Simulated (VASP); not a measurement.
Write the native input for VASP 6.6.1 that does the following.

- Task: single point
- Functional: LDA
- Potentials or basis: VASP PAW LDA potentials, release 64 (I, Ag)
- Cutoff: 500 eV
- k mesh: 7 × 7 × 7
- Occupations: fermi-dirac, width 0.05 eV
- Spin: no spin polarisation
- Dipole correction: no
- Further INCAR settings: ALGO = Normal; EDIFF = 1e-06; NBANDS = 16

The structure of AgI lies in POSCAR:

```
AgI
1.0
    0.0000000000      3.2790904105      3.2790904105
    3.2790904105      0.0000000000      3.2790904105
    3.2790904105      3.2790904105      0.0000000000
I Ag
1 1
Direct
    0.7500000000      0.7500000000      0.7500000000
    0.0000000000      0.0000000000      0.0000000000
```

These files were run (other wordings do the same):

INCAR

```
SYSTEM = AgI
PREC     = Accurate       ! precision mode
ENCUT    = 500            ! plane-wave cutoff, eV
EDIFF    = 1E-6           ! SCF threshold, eV
ISMEAR   = -1             ! smearing method
SIGMA    = 0.05           ! smearing width, eV
LREAL    = .FALSE.        ! projectors in reciprocal space
LASPH    = .TRUE.         ! aspherical terms in the spheres
NELM     = 120            ! most SCF steps
ALGO     = Normal         ! electronic algorithm
ISIF     = 2              ! what is computed and relaxed
LWAVE    = .FALSE.        ! write WAVECAR
LCHARG   = .FALSE.        ! write CHGCAR
GGA      = CA             ! functional
NBANDS   = 16             ! bands
GGA_COMPAT= .FALSE.
```

KPOINTS

```
Automatic mesh
0
G
  7 7 7
  0 0 0
```

Potentials or basis: VASP PAW LDA potentials, release 64 (I, Ag).

Launch:

```console
$ cat potpaw_LDA.64/I/POTCAR potpaw_LDA.64/Ag/POTCAR > POTCAR
$ mpirun -np 1 vasp_std > vasp.out
```

It gave:

| Quantity | Value |
| --- | --- |
| Pressure | -3.1 GPa |
| Band gap on the k mesh | 1.09 eV, direct |

Caveat: spin-orbit coupling is left out, which moves the levels of the heavy elements.

Wall time 20 s on 1 thread of Intel(R) Xeon(R) Platinum 8375C CPU @ 2.90GHz (Ice Lake), with other jobs on the host, peak memory 0.18 GiB.
